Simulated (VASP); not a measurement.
Be2TeF: single point with PBE

Be2TeF:

```xyz
4
Lattice="4.0317 0.0000 0.0000 -2.0159 3.4916 0.0000 0.0000 0.0000 5.3084" Properties=species:S:1:pos:R:3 pbc="T T T"
Be    0.0000    0.0000    2.2565
Be    0.0000    2.3277    4.1104
Te    0.0000    0.0000    4.9757
F     0.0000    2.3277    2.5693
```

```json
{"Program": "VASP 6.6.1", "Task": "single point", "Functional": "PBE", "Potentials or basis": "VASP PAW PBE potentials, release 64 (Be, Te, F)", "Cutoff": "520 eV", "k mesh": "15 × 15 × 10", "Occupations": "gaussian, width 0.1 eV", "Spin": "no spin polarisation"}
```

The pressure is 0.1 GPa. The largest force is 0.082 eV/Å.

Forces in eV/Å, atoms in the order of the input:
```
Be   0.000  0.000 -0.004
Be   0.000  0.000  0.072
Te   0.000  0.000  0.013
F    0.000  0.000 -0.082
```

Stress tensor (GPa, compression positive):
```
-0.04  0.00  0.00
 0.00 -0.04  0.00
 0.00  0.00  0.26
```

Levels at points of the mesh, in eV from the Fermi level:
| k point | band 5 | band 6 | band 7 | band 8 | band 9 | band 10 | band 11 | band 12 | band 13 | band 14 |
| --- | --- | --- | --- | --- | --- | --- | --- | --- | --- | --- |
| (0.00, 0.00, 0.00) | -7.53 | -4.77 | -2.27 | -2.27 | -2.23 | 1.48 | 2.52 | 2.52 | 4.30 | 4.30 |
| (0.00, 0.00, 0.50) | -7.51 | -6.20 | -2.24 | -2.24 | 0.64 | 2.18 | 2.84 | 2.84 | 2.91 | 2.98 |

It took 3.8 min on 1 thread of Intel(R) Xeon(R) Platinum 8259CL CPU @ 2.50GHz (Skylake/Cascade Lake), on a shared host, peak memory 0.41 GiB.

Caveat: spin-orbit coupling is left out, which moves the levels of the heavy elements; an odd number of electrons without spin polarisation forces a metal; a magnetic or distorted state may lie lower.
